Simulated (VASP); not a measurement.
# Be2CdTe3 (Imm2) in VASP: further runs

Be2CdTe3 is run at these levels: PBE; tasks: single point, relaxation of cell and atoms.

Program: VASP 6.6.1. These are calculated values, not measurements. Logs are shortened: lines on timing, memory, paths and dates and some standing lists are left out, and cuts for length are marked.

**1. The cell of the first run**

Symmetry: Imm2, No. 44, orthorhombic system. The conventional cell has a = 4.170 Å, b = 12.617 Å, c = 6.046 Å, α = 90.00°, β = 90.00°, γ = 90.00°. Be (site symmetry m) has 4 Te at 2.45 to 2.50 Å within 3.2 Å. Cd (site symmetry mm2) has 4 Te at 2.82 to 2.84 Å within 3.7 Å. Te (site symmetry m) has 3 Be at 2.46 to 2.50 Å and 1 Cd at 2.84 Å within 3.3 Å. Within 3.2 Å of Te (site symmetry mm2) lie 2 Be at 2.45 Å and 2 Cd at 2.82 Å.

**2. Single point, PBE**

Input file INCAR:

```
SYSTEM = Be2CdTe3
PREC     = Accurate       ! precision mode
ENCUT    = 600            ! plane-wave cutoff, eV
EDIFF    = 1E-6           ! SCF threshold, eV
ISMEAR   = 0              ! smearing method
SIGMA    = 0.1            ! smearing width, eV
LREAL    = .FALSE.        ! projectors in reciprocal space
LASPH    = .TRUE.         ! aspherical terms in the spheres
NELM     = 120            ! most SCF steps
ALGO     = Normal         ! electronic algorithm
ISIF     = 2              ! what is computed and relaxed
LWAVE    = .FALSE.        ! write WAVECAR
LCHARG   = .TRUE.         ! write CHGCAR
GGA      = PE             ! functional
LELF     = .TRUE.         ! ELF
LVHAR    = .TRUE.       
NBANDS   = 46             ! bands
GGA_COMPAT= .FALSE.
```

Input file KPOINTS:

```
regular mesh
0
G
  4 4 2
  0 0 0
```

Input file POSCAR:

```
Be2CdTe3
1.0
    0.0000000000      0.0000000000     -6.0462329981
    2.0849393984     -6.3083142005      3.0231164991
   -8.3397575934      0.0000000000      0.0000000000
Be Cd Te
4 2 6
Direct
    0.3291533933      0.6575787909      0.6643946977
    0.3291533933      0.6575787909      0.1643946977
    0.6715746024      0.3424212091      0.8356053023
    0.6715746024      0.3424212091      0.3356053023
    0.0068050169      0.0000000000      0.5000000000
    0.0068050169      0.0000000000      1.0000000000
    0.0902897628      0.6304081280      0.9076020320
    0.0902897628      0.6304081280      0.4076020320
    0.4598816347      0.3695918720      0.5923979680
    0.4598816347      0.3695918720      0.0923979680
    0.6922955899      1.0000000000      0.7500000000
    0.6922955899      0.0000000000      0.2500000000
```

Potentials or basis: VASP PAW PBE potentials, release 64 (Be, Cd, Te).

On the command line:

```bash
$ cat potpaw_PBE.64/Be/POTCAR potpaw_PBE.64/Cd/POTCAR potpaw_PBE.64/Te/POTCAR > POTCAR
$ mpirun -np 1 vasp_std > vasp.out
```

OUTCAR:

```text
SYSTEM = Be2CdTe3
   PREC = Accurate
   ENCUT = 600
   EDIFF = 1E-6
   ISMEAR = 0
   LREAL = .FALSE.
   LASPH = .TRUE.
   NELM = 120
   ISIF = 2
   GGA = PE

 ion  position               nearest neighbor table
   1  0.329  0.658  0.664-  11 2.45   9 2.46   8 2.50   7 2.50
   2  0.329  0.658  0.164-  12 2.45  10 2.46   7 2.50   8 2.50
   3  0.672  0.342  0.836-  11 2.45   7 2.46  10 2.50   9 2.50
   4  0.672  0.342  0.336-  12 2.45   8 2.46   9 2.50  10 2.50
   5  0.007  0.000  0.500-  11 2.82  12 2.82   9 2.84   8 2.84
   6  0.007  0.000  0.000-  11 2.82  12 2.82  10 2.84   7 2.84
   7  0.090  0.630  0.908-   3 2.46   2 2.50   1 2.50   6 2.84
   8  0.090  0.630  0.408-   4 2.46   1 2.50   2 2.50   5 2.84
   9  0.460  0.370  0.592-   1 2.46   4 2.50   3 2.50   5 2.84
  10  0.460  0.370  0.092-   2 2.46   3 2.50   4 2.50   6 2.84
  11  0.692  0.000  0.750-   1 2.45   3 2.45   5 2.82   6 2.82
  12  0.692  0.000  0.250-   2 2.45   4 2.45   5 2.82   6 2.82

  LATTYP: Found a base centered monoclinic cell.
 ALAT       =    13.2878591725
 B/A-ratio  =     0.4550193466
 C/A-ratio  =     0.6276223645
 COS(beta)  =    -0.3138111823

  Lattice vectors:

 A1 = (   2.0849393984,  -6.3083142005,  -3.0231164990)
 A2 = (   2.0849393984,  -6.3083142005,   3.0231164991)
 A3 = (  -8.3397575934,   0.0000000000,   0.0000000000)

Analysis of symmetry for initial positions (statically):
=====================================================================
 Subroutine PRICEL returns following result:

  LATTYP: Found a body centered orthorhombic cell.
 ALAT       =     4.1698787967
 B/A-ratio  =     1.4499781152
 C/A-ratio  =     3.0256583023

  Lattice vectors:

 A1 = (   2.0849393984,  -6.3083142005,  -3.0231164990)
 A2 = (  -2.0849393983,  -6.3083142005,   3.0231164991)
 A3 = (  -2.0849393984,   6.3083142005,  -3.0231164991)

   2 primitive cells build up your supercell.

 Routine SETGRP: Setting up the symmetry group for a
 base centered monoclinic supercell.

 Subroutine GETGRP returns: Found  2 space group operations
 (whereof  2 operations were pure point group operations)
 out of a pool of  4 trial point group operations.

The static configuration has the point symmetry C_2 .

Analysis of symmetry for dynamics (positions and initial velocities):
=====================================================================
 Subroutine PRICEL returns following result:

  LATTYP: Found a body centered orthorhombic cell.
 ALAT       =     4.1698787967
 B/A-ratio  =     1.4499781152
 C/A-ratio  =     3.0256583023

  Lattice vectors:

[... 141 lines left out ...]
   NUPDOWN=      -1.0000    fix difference up-down
   EMIN   =  10.00;   EMAX   =-10.00  energy-range for DOS
   EFERMI =   0.00;   METHOD = LEGACY
   ISMEAR =     0;   SIGMA  =   0.10  broadening in eV -4-tet -1-fermi 0-gaus
   EFERMI_NEDOS =   21; number of points for ismear=-14 and -15
   IALGO  =     38    algorithm
   IMIX   =      4    mixing-type and parameters
     AMIX     =   0.40;   BMIX     =  1.00
     AMIX_MAG =   1.60;   BMIX_MAG =  1.00
  volume/ion in A,a.u.               =      26.51       178.88
  Fermi-wavevector in a.u.,A,eV,Ry     =   0.978875  1.849806 13.037053  0.958196
  Thomas-Fermi vector in A             =   2.109685
   LORBIT       =      0    0 simple, 1 ext, 2 COOP (PROOUT), +10 PAW based schemes
   GGA     = PE    functional components
   LHFCALC =     F    Hartree Fock is set to
   AEXX    =    0.0000 exact exchange contribution
   IVDW    =     0    specifies the selected vdW correction
   LEPSILON=     F    determine dielectric tensor
   LRPA    =     F    only Hartree local field effects (RPA)
 non-spin polarized calculation
 Gauss-broadening in eV      SIGMA  =   0.10
  energy-cutoff  :      600.00
  volume of cell :      318.09
 maximum number of plane-waves:     10628
   NGX = 25   NGY = 29   NGZ = 33

 number of electron      68.0000003 magnetization

 Free energy of the ion-electron system (eV)
  ---------------------------------------------------
  ext. energy  EPLUGINS =         0.00000000
  ---------------------------------------------------
  free energy    TOTEN  =       -39.63483651 eV

  energy without entropy =      -39.63483651  energy(sigma->0) =      -39.63483651

 E-fermi :   4.4431     XC(G=0):  -8.8577

 val. band max:        4.0059177363   @ k =   0.0000   0.0000   0.0000
 cond. band min:       5.7510613034   @ k =   0.0000   0.5000   0.0000
 fundamental gap:      1.7451435671
 Fermi energy:         4.4431026442

 k-point     1 :       0.0000    0.0000    0.0000
  band No.  band energies     occupation
      1      -7.9363      2.00000
      2      -6.9737      2.00000
      3      -6.8652      2.00000
      4      -6.7106      2.00000
      5      -6.6763      2.00000
      6      -6.6220      2.00000
[... 675 lines left out ...]
     45       8.8689      0.00000
     46       8.8689      0.00000

------------------------ aborting loop because EDIFF is reached ----------------------------------------

  FORCE on cell =-STRESS in cart. coord.  units (eV):
  Direction    XX          YY          ZZ          XY          YZ          ZX
  --------------------------------------------------------------------------------------
  -------------------------------------------------------------------------------------
  Total        0.7984497      0.1310656      0.0272029      0.0000237     -0.0000000     -0.0000000
  in kB        4.0216709      0.6601579      0.1370168      0.0001195     -0.0000000     -0.0000000
  external PRESSURE =       1.6062819 kB  Pullay stress =       0.0000000 kB

 VOLUME and BASIS-vectors are now :
 -----------------------------------------------------------------------------
  energy-cutoff  :      600.00
  volume of cell :      318.09
      direct lattice vectors                 reciprocal lattice vectors
     0.000000000  0.000000000 -6.046232998     0.000000000 -0.079260478 -0.165392237
     2.084939398 -6.308314200  3.023116499     0.000000000 -0.158520956  0.000000000
    -8.339757593  0.000000000  0.000000000    -0.119907562 -0.039630239  0.000000000

 POSITION                                       TOTAL-FORCE (eV/Angst)
 -----------------------------------------------------------------------------------
     -4.16988     -4.14821     -0.00220        -0.000000     -0.000931      0.010470
      0.00000     -4.14821     -0.00220        -0.000000     -0.000931      0.010470
     -6.25482     -2.16010     -3.02532         0.000000      0.000931      0.010470
     -2.08494     -2.16010     -3.02532         0.000000      0.000931      0.010470
     -4.16988      0.00000     -0.04114         0.000000      0.000000     -0.009740
      0.00000      0.00000     -0.04114         0.000000      0.000000     -0.009740
     -6.25482     -3.97681      1.35988        -0.000001      0.003658     -0.016571
     -2.08494     -3.97681      1.35988        -0.000001      0.003658     -0.016571
     -4.16988     -2.33150     -1.66323         0.000001     -0.003658     -0.016571
      0.00000     -2.33150     -1.66323         0.000001     -0.003658     -0.016571
     -6.25482      0.00000     -4.18578        -0.000000      0.000000      0.021941
     -2.08494      0.00000     -4.18578         0.000000      0.000000      0.021941
 -----------------------------------------------------------------------------------
    total drift:                               -0.000010     -0.000001      0.000533

  FREE ENERGIE OF THE ION-ELECTRON SYSTEM (eV)
  ---------------------------------------------------
  free  energy   TOTEN  =       -39.6348365147 eV

  energy  without entropy=      -39.6348365147  energy(sigma->0) =      -39.63483651
```

OSZICAR:

```text
N       E                     dE             d eps       ncg     rms          rms(c)
DAV:   1     0.384592213775E+03    0.38459E+03   -0.29742E+04  1288   0.139E+03
DAV:   2    -0.100061245216E+02   -0.39460E+03   -0.37797E+03  1488   0.263E+02
DAV:   3    -0.401978586858E+02   -0.30192E+02   -0.29949E+02  1562   0.757E+01
DAV:   4    -0.408715672256E+02   -0.67371E+00   -0.67202E+00  1680   0.111E+01
DAV:   5    -0.408850386822E+02   -0.13471E-01   -0.13468E-01  1590   0.166E+00    0.106E+01
DAV:   6    -0.397751928372E+02    0.11098E+01   -0.18982E+00  1528   0.948E+00    0.785E+00
DAV:   7    -0.396246139399E+02    0.15058E+00   -0.10191E+00  1574   0.388E+00    0.296E+00
DAV:   8    -0.396320173966E+02   -0.74035E-02   -0.11494E-01  1490   0.215E+00    0.940E-01
DAV:   9    -0.396345056018E+02   -0.24882E-02   -0.10580E-02  1486   0.718E-01    0.294E-01
DAV:  10    -0.396346750506E+02   -0.16945E-03   -0.43997E-03  1532   0.442E-01    0.928E-02
DAV:  11    -0.396348047543E+02   -0.12970E-03   -0.59893E-04  1482   0.106E-01    0.442E-02
DAV:  12    -0.396348058481E+02   -0.10938E-05   -0.38915E-05  1752   0.301E-02    0.350E-02
DAV:  13    -0.396348358621E+02   -0.30014E-04   -0.34112E-05  1486   0.282E-02    0.146E-02
DAV:  14    -0.396348361184E+02   -0.25634E-06   -0.16508E-05  1484   0.242E-02    0.765E-03
DAV:  15    -0.396348365147E+02   -0.39631E-06   -0.25065E-06  1230   0.670E-03
   1 F= -.39634837E+02 E0= -.39634837E+02  d E =-.939514E-11
```

Run time: 10 min. Hardware: 1 thread of Oxide Virtual Turin-like, shared host; peak memory 0.55 GiB.

What came out:

```
Free energy            : -39.6348 eV
Pressure               : 0.2 GPa
Largest force          : 0.022 eV/Å
Band gap on the k mesh : 1.75 eV
```

Forces in eV/Å, atoms in the order of the input:
```
Be   0.000 -0.001  0.010
Be   0.000 -0.001  0.010
Be   0.000  0.001  0.010
Be   0.000  0.001  0.010
Cd   0.000  0.000 -0.010
Cd   0.000  0.000 -0.010
Te   0.000  0.004 -0.017
Te   0.000  0.004 -0.017
Te   0.000 -0.004 -0.017
Te   0.000 -0.004 -0.017
Te   0.000  0.000  0.022
Te   0.000  0.000  0.022
```

Stress tensor (GPa, compression positive):
```
0.40 0.00 0.00
0.00 0.07 0.00
0.00 0.00 0.01
```

Levels at points of the mesh, in eV from the valence-band top:
| k point | band 32 | band 33 | band 34 | band 35 | band 36 | band 37 |
| --- | --- | --- | --- | --- | --- | --- |
| (0.00, 0.00, 0.00) | -0.32 | -0.25 | 0.00 | 1.95 | 1.99 | 2.03 |
| (0.50, 0.00, 0.00) | -1.03 | -0.94 | -0.40 | 2.01 | 2.04 | 2.87 |
| (0.00, 0.50, 0.00) | -1.23 | -0.92 | -0.10 | 1.75 | 1.95 | 2.03 |
| (0.00, 0.00, 0.50) | -1.16 | -0.75 | -0.75 | 2.79 | 2.79 | 3.44 |
| (0.50, 0.00, 0.50) | -1.22 | -1.02 | -1.02 | 2.64 | 2.64 | 3.40 |
| (0.00, 0.50, 0.50) | -1.53 | -1.32 | -1.32 | 2.34 | 2.34 | 2.68 |

Caveat: spin-orbit coupling is left out, which moves the levels of the heavy elements.

**3. Relaxation of cell and atoms, PBE**

Input file INCAR:

```
SYSTEM = Be2CdTe3
PREC = Accurate
ENCUT = 600
EDIFF = 1E-7
ISMEAR = 0
SIGMA = 0.2
LREAL = .False.
LASPH = .True.
NELM = 120
ALGO = Normal
ISIF = 3
LWAVE = .False.
LCHARG = .False.
GGA = PE
IBRION = 2
NSW = 36
EDIFFG = -0.08
GGA_COMPAT = .False.
NELMIN = 4
```

Input file KPOINTS:

```
regular mesh
0
Gamma
  5 5 5
  0 0 0
```

Input file POSCAR:

```
Be2CdTe3
1.0
   -2.0150000000      6.0500000000      2.8500000000
    2.0150000000     -6.0500000000      2.8500000000
    2.0150000000      6.0500000000     -2.8500000000
Be Cd Te
2 1 3
Direct
    0.6667000000      0.0000000000      0.6667000000
    0.3333000000      0.0000000000      0.3333000000
    0.0000000000      0.0000000000      0.0000000000
    0.9167000000      0.7500000000      0.1667000000
    0.5833000000      0.7500000000      0.8333000000
    0.2500000000      0.7500000000      0.5000000000
```

Potentials or basis: VASP PAW PBE potentials, release 64 (Be, Cd, Te).

On the command line:

```bash
$ cat potpaw_PBE.64/Be/POTCAR potpaw_PBE.64/Cd/POTCAR potpaw_PBE.64/Te/POTCAR > POTCAR
$ mpirun -np 1 vasp_std > vasp.out
```

It took 38 min on 1 thread of Oxide Virtual Turin-like, shared host; peak memory 0.49 GiB.

Results (log left out):

| Property | Result |
| --- | --- |
| Free energy | -19.8400 eV |
| Relaxed volume | 26.57 Å³/atom |
| Relaxed cell | a = 7.305 Å, b = 7.305 Å, c = 7.305 Å, α = 146.74°, β = 60.36°, γ = 131.17° |
| Space group after relaxing (to 0.1 Å) | Imm2 (No. 44) |
| Energy gained by relaxing | 368.2 meV/atom |
| Ionic steps | 9 |
| Pressure after relaxing | 0.0 GPa |
| Largest force after relaxing | 0.033 eV/Å |
| Band gap on the k mesh | 1.82 eV (least direct gap 1.98 eV) |

Forces on the atoms (eV/Å):
```
Be   0.000  0.005  0.010
Be   0.000 -0.005  0.010
Cd   0.000  0.000  0.001
Te   0.000 -0.029 -0.016
Te   0.000  0.029 -0.016
Te   0.000  0.000  0.011
```

Step by step:
| step | energy change (eV) | largest force (eV/Å) | pressure (GPa) | volume (Å³) |
| --- | --- | --- | --- | --- |
| 1 | 0.0000 | 4.5430 | 14.48 | 138.97 |
| 2 | -1.6699 | 0.5176 | -5.03 | 185.48 |
| 3 | -1.9031 | 1.2053 | -1.90 | 170.03 |
| 4 | -2.0820 | 0.7701 | -0.87 | 164.48 |
| 5 | -2.1741 | 0.2927 | 1.07 | 156.80 |
| 6 | -2.2038 | 0.1632 | 0.03 | 159.49 |
| 7 | -2.2039 | 0.1550 | -0.05 | 159.70 |
| 8 | -2.2074 | 0.0892 | -0.02 | 159.57 |
| 9 | -2.2090 | 0.0326 | 0.02 | 159.42 |

Final structure:
```yaml
crystal:
  lattice:
    - [-2.09037, 6.31465, 3.01928]
    - [2.09037, -6.31465, 3.01928]
    - [2.09037, 6.31465, -3.01928]
  atoms:
    - { symbol: Be, position: [0.67093, 0.99993, 0.67101] }
    - { symbol: Be, position: [0.32892, 0.99993, 0.32899] }
    - { symbol: Cd, position: [0.99270, 0.99270, 0.00000] }
    - { symbol: Te, position: [0.91015, 0.72497, 0.18518] }
    - { symbol: Te, position: [0.53979, 0.72497, 0.81482] }
    - { symbol: Te, position: [0.30751, 0.80751, 0.50000] }
```

Levels at points of the mesh, in eV from the valence-band top:
```tsv
k point	band 13	band 14	band 15	band 16	band 17	band 18	band 19	band 20	band 21
(0.00, 0.00, 0.00)	-2.27	-1.49	-0.30	-0.25	0.00	2.00	2.42	3.15	3.84
```

Caveat: spin-orbit coupling is left out, which moves the levels of the heavy elements; the relaxation stopped at a loose force limit of 0.08 eV/Å, so its end isn't a converged minimum. A k mesh can miss the band edges.
